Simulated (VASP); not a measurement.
# GaS (P6_3/mmc) in VASP: relaxation of cell and atoms with PBE+D4

Aim: the relaxation of cell and atoms of GaS with PBE+D4.

Everything below comes from runs of VASP 6.6.1. Logs are shortened: lines on timing, memory, paths and dates and some standing lists are left out, and cuts for length are marked.

## (1) The cell of the first run

Symmetry: P6_3/mmc, No. 194, hexagonal system. The conventional cell has a = 3.590 Å, b = 3.590 Å, c = 15.451 Å, α = 90.00°, β = 90.00°, γ = 120.00°. Within 3.1 Å of Ga (site symmetry 3m) lie 3 S at 2.34 Å and 1 Ga at 2.45 Å. Within 3.1 Å of S (site symmetry 3m) lie 3 Ga at 2.34 Å.

## (2) Relaxation of cell and atoms, PBE+D4

Contents of INCAR:

```
PREC     = Accurate       # precision mode
ENCUT    = 500            # plane-wave cutoff, eV
EDIFF    = 1E-7           # SCF threshold, eV
ISMEAR   = -1             # smearing method
SIGMA    = 0.02           # smearing width, eV
LREAL    = False          # projectors in reciprocal space
LASPH    = True           # aspherical terms in the spheres
NELM     = 120            # most SCF steps
ALGO     = Normal         # electronic algorithm
ISIF     = 3              # what is computed and relaxed
LWAVE    = False          # write WAVECAR
LCHARG   = False          # write CHGCAR
GGA      = PE             # functional
IVDW     = 13             # dispersion correction
IBRION   = 2              # ionic algorithm
NSW      = 80             # ionic steps
EDIFFG   = -0.005         # ionic threshold
GGA_COMPAT= False        
NELMIN   = 4
```

Contents of KPOINTS:

```
Automatic mesh
0
Gamma
  12 12 2
```

Contents of POSCAR:

```
GaS
1.0
    3.5899992875      0.0000000000      0.0000000000
   -1.7949996438      3.1090305826      0.0000000000
    0.0000000000      0.0000000000     15.4506922225
Ga S
4 4
Direct
    0.3333333333      0.6666666667      0.1707832505
    0.6666666667      0.3333333333      0.6707832505
    0.3333333333      0.6666666667      0.3292167495
    0.6666666667      0.3333333333      0.8292167495
    0.3333333333      0.6666666667      0.6003454251
    0.6666666667      0.3333333333      0.1003454251
    0.3333333333      0.6666666667      0.8996545749
    0.6666666667      0.3333333333      0.3996545749
```

Potentials or basis: VASP PAW PBE potentials, release 64 (Ga_d, S).

Command:

```console
$ cat potpaw_PBE.64/Ga_d/POTCAR potpaw_PBE.64/S/POTCAR > POTCAR
$ mpirun -np 1 vasp_std > vasp.out
```

OUTCAR:

```text
PREC = Accurate
   ENCUT = 500
   EDIFF = 1E-7
   ISMEAR = -1
   LREAL = False
   LASPH = True
   NELM = 120
   ISIF = 3
   GGA = PE
   IVDW = 13
   IBRION = 2
   NSW = 80
   EDIFFG = -0.005
   NELMIN = 4

 ion  position               nearest neighbor table
   1  0.333  0.667  0.171-   6 2.34   6 2.34   6 2.34   3 2.45
   2  0.667  0.333  0.671-   5 2.34   5 2.34   5 2.34   4 2.45
   3  0.333  0.667  0.329-   8 2.34   8 2.34   8 2.34   1 2.45
   4  0.667  0.333  0.829-   7 2.34   7 2.34   7 2.34   2 2.45
   5  0.333  0.667  0.600-   2 2.34   2 2.34   2 2.34
   6  0.667  0.333  0.100-   1 2.34   1 2.34   1 2.34
   7  0.333  0.667  0.900-   4 2.34   4 2.34   4 2.34
   8  0.667  0.333  0.400-   3 2.34   3 2.34   3 2.34

  LATTYP: Found a hexagonal cell.
 ALAT       =     3.5899992875
 C/A-ratio  =     4.3038148437

  Lattice vectors:

 A1 = (   3.5899992875,   0.0000000000,   0.0000000000)
 A2 = (  -1.7949996438,   3.1090305826,   0.0000000000)
 A3 = (   0.0000000000,   0.0000000000,  15.4506922225)

Analysis of symmetry for initial positions (statically):
=====================================================================
 Subroutine PRICEL returns:
 Original cell was already a primitive cell.

 Routine SETGRP: Setting up the symmetry group for a
 hexagonal supercell.

 Subroutine GETGRP returns: Found 24 space group operations
 (whereof 12 operations were pure point group operations)
 out of a pool of 24 trial point group operations.

The static configuration has the point symmetry D_3d.
 The point group associated with its full space group is D_6h.

Analysis of symmetry for dynamics (positions and initial velocities):
=====================================================================
 Subroutine PRICEL returns:
 Original cell was already a primitive cell.

 Routine SETGRP: Setting up the symmetry group for a
 hexagonal supercell.

 Subroutine GETGRP returns: Found 24 space group operations
 (whereof 12 operations were pure point group operations)
 out of a pool of 24 trial point group operations.

The dynamic configuration has the point symmetry D_3d.
 The point group associated with its full space group is D_6h.

 Subroutine INISYM returns: Found 24 space group operations
 (whereof 12 operations are pure point group operations),
 and found     1 'primitive' translations

----------------------------------------------------------------------------------------

                                     Primitive cell

  volume of cell :     172.4516

  direct lattice vectors                    reciprocal lattice vectors
     3.589999287  0.000000000  0.000000000     0.278551587  0.160821834  0.000000000
    -1.794999644  3.109030583  0.000000000     0.000000000  0.321643668  0.000000000
     0.000000000  0.000000000 15.450692223     0.000000000  0.000000000  0.064722019

[... 98 lines left out ...]
   NSW    =     80    number of steps for IOM
   IBRION =      2    ionic relax: 0-MD 1-quasi-New 2-CG
   NFREE  =      1    steps in history (QN), initial steepest desc. (CG)
   ISIF   =      3    stress and relaxation
   ISYM   =      2    0-nonsym 1-usesym 2-fastsym
   POTIM  = 0.5000    time-step for ionic-motion
   TEBEG  =    0.0;   TEEND  =   0.0 temperature during run
   PSTRESS=    0.0 pullay stress
   NELECT =      76.0000    total number of electrons
   NUPDOWN=      -1.0000    fix difference up-down
   EMIN   =  10.00;   EMAX   =-10.00  energy-range for DOS
   EFERMI =   0.00;   METHOD = LEGACY
   ISMEAR =    -1;   SIGMA  =   0.02  broadening in eV -4-tet -1-fermi 0-gaus
   EFERMI_NEDOS =   21; number of points for ismear=-14 and -15
   IALGO  =     38    algorithm
   IMIX   =      4    mixing-type and parameters
     AMIX     =   0.40;   BMIX     =  1.00
     AMIX_MAG =   1.60;   BMIX_MAG =  1.00
  volume/ion in A,a.u.               =      21.56       145.47
  Fermi-wavevector in a.u.,A,eV,Ry     =   1.245825  2.354267 21.117319  1.552079
  Thomas-Fermi vector in A             =   2.380030
   LORBIT       =      0    0 simple, 1 ext, 2 COOP (PROOUT), +10 PAW based schemes
   GGA     = PE    functional components
   LHFCALC =     F    Hartree Fock is set to
   AEXX    =    0.0000 exact exchange contribution
   IVDW    =    13    specifies the selected vdW correction
   LEPSILON=     F    determine dielectric tensor
   LRPA    =     F    only Hartree local field effects (RPA)
 conjugate gradient relaxation of ions
 non-spin polarized calculation
  energy-cutoff  :      500.00
  volume of cell :      172.45
 maximum number of plane-waves:      4437
 NGX is ok and might be reduce to    28

--------------------------------------- Ionic step        1  -------------------------------------------

 number of electron      76.0000017 magnetization

 Free energy of the ion-electron system (eV)
  ---------------------------------------------------
  ext. energy  EPLUGINS =         0.00000000
  ---------------------------------------------------
  free energy    TOTEN  =       -33.21665076 eV

  energy without entropy =      -33.21665076  energy(sigma->0) =      -33.21665076

------------------------ aborting loop because EDIFF is reached ----------------------------------------

  DFT-D4 for vdW energy calculation

  Edisp (eV):   -2.90128
[... 123 lines left out ...]
  FREE ENERGIE OF THE ION-ELECTRON SYSTEM (eV)
  ---------------------------------------------------
  free  energy   TOTEN  =       -36.1202966737 eV

  energy  without entropy=      -36.1202966737  energy(sigma->0) =      -36.12029667

[... ionic steps 4 to 12 ...]

--------------------------------------- Ionic step       13  -------------------------------------------

 number of electron      76.0000034 magnetization

 E-fermi :   4.5555     XC(G=0):  -9.5847

 val. band max:        4.1511930718   @ k =   0.0000   0.0000   0.0000
 cond. band min:       5.6561212006   @ k =   0.5000   0.0000   0.0000
 fundamental gap:      1.5049281289
 Fermi energy:         4.5554533678

 k-point     1 :       0.0000    0.0000    0.0000
  band No.  band energies     occupation
      1     -10.8745      2.00000
      2     -10.8707      2.00000
      3     -10.7398      2.00000
      4     -10.7398      2.00000
      5     -10.7396      2.00000
      6     -10.7396      2.00000
[... 1234 lines left out ...]
--------------------------------------- Ionic step       15  -------------------------------------------

 number of electron      76.0000033 magnetization

 Free energy of the ion-electron system (eV)
  ---------------------------------------------------
  ext. energy  EPLUGINS =         0.00000000
  ---------------------------------------------------
  free energy    TOTEN  =       -33.17178302 eV

  energy without entropy =      -33.17178302  energy(sigma->0) =      -33.17178302

 E-fermi :   4.5632     XC(G=0):  -9.5878

 val. band max:        4.1606159483   @ k =   0.0000   0.0000   0.0000
 cond. band min:       5.6628184594   @ k =   0.5000   0.0000   0.0000
 fundamental gap:      1.5022025110
 Fermi energy:         4.5631738930

 k-point     1 :       0.0000    0.0000    0.0000
  band No.  band energies     occupation
      1     -10.8691      2.00000
      2     -10.8651      2.00000
      3     -10.7339      2.00000
      4     -10.7339      2.00000
      5     -10.7337      2.00000
      6     -10.7337      2.00000
[... 1182 lines left out ...]
  FREE ENERGIE OF THE ION-ELECTRON SYSTEM (eV)
  ---------------------------------------------------
  free  energy   TOTEN  =       -36.1228157292 eV

  energy  without entropy=      -36.1228157291  energy(sigma->0) =      -36.12281573

 reached required accuracy - stopping structural energy minimisation
```

OSZICAR:

```text
N       E                     dE             d eps       ncg     rms          rms(c)
DAV:   1     0.756222287280E+03    0.75622E+03   -0.34457E+04  3611   0.243E+03
[... 152 lines left out ...]
DAV:   3    -0.331718371202E+02    0.20872E-03   -0.61301E-04  5873   0.184E-01    0.436E-02
DAV:   4    -0.331717951901E+02    0.41930E-04   -0.76733E-05  5097   0.503E-02    0.377E-02
DAV:   5    -0.331717836185E+02    0.11572E-04   -0.86200E-06  4534   0.229E-02    0.127E-02
DAV:   6    -0.331717829676E+02    0.65085E-06   -0.58567E-06  4121   0.214E-02    0.647E-03
DAV:   7    -0.331717831604E+02   -0.19281E-06   -0.42224E-07  3268   0.657E-03    0.325E-03
DAV:   8    -0.331717830558E+02    0.10467E-06   -0.13043E-07  2036   0.474E-03    0.600E-04
DAV:   9    -0.331717830169E+02    0.38826E-07   -0.25279E-08  1975   0.131E-03
  15 F= -.36122816E+02 E0= -.36122816E+02  d E =-.242114E-04
```

Run time: 55 min. Hardware: 1 thread of Intel Xeon Platinum 8259CL at 2.50GHz (Skylake/Cascade Lake), shared host; peak memory 0.44 GiB.

Results:

| Item | Value |
| --- | --- |
| Free energy | -36.1228 eV |
| Relaxed volume | 21.20 Å³/atom |
| Relaxed cell | a = 3.579 Å, b = 3.579 Å, c = 15.283 Å, α = 90.00°, β = 90.00°, γ = 120.00° |
| Space group after relaxing (to 0.1 Å) | P6_3/mmc (No. 194) |
| Energy gained by relaxing | 0.6 meV/atom |
| Ionic steps | 15 |
| Pressure after relaxing | 0.0 GPa |
| Largest force after relaxing | 0.005 eV/Å |
| Band gap on the k mesh | 1.50 eV (least direct gap 1.67 eV) |
| Dispersion energy per atom | -0.369 eV |

Forces on the atoms (eV/Å):
```
Ga   0.000  0.000 -0.001
Ga   0.000  0.000 -0.001
Ga   0.000  0.000  0.001
Ga   0.000  0.000  0.001
S    0.000  0.000  0.005
S    0.000  0.000  0.005
S    0.000  0.000 -0.005
S    0.000  0.000 -0.005
```

The path:
```tsv
step	energy change (eV)	largest force (eV/Å)	pressure (GPa)	volume (Å³)
1	0.0000	0.0082	-0.54	172.45
2	-0.0020	0.0784	0.20	170.63
3	-0.0024	0.0554	-0.02	171.11
4	-0.0028	0.0335	0.01	170.90
5	-0.0029	0.0391	0.00	170.82
6	-0.0029	0.0711	0.01	170.67
7	-0.0029	0.0477	-0.01	170.78
8	-0.0034	0.0388	0.01	170.62
9	-0.0040	0.0155	0.00	170.21
10	-0.0040	0.0091	0.02	170.10
11	-0.0045	0.0086	-0.01	169.98
12	-0.0049	0.0139	-0.07	169.65
13	-0.0049	0.0131	-0.07	169.69
14	-0.0048	0.0129	0.11	169.35
15	-0.0049	0.0046	0.00	169.58
```

Final structure:
```
CELL_PARAMETERS angstrom
3.57940 0.00000 0.00000
-1.78970 3.09985 0.00000
0.00000 0.00000 15.28330
ATOMIC_POSITIONS crystal
Ga 0.33333 0.66667 0.17013
Ga 0.66667 0.33333 0.67013
Ga 0.33333 0.66667 0.32987
Ga 0.66667 0.33333 0.82987
S 0.33333 0.66667 0.59884
S 0.66667 0.33333 0.09884
S 0.33333 0.66667 0.90116
S 0.66667 0.33333 0.40116
```
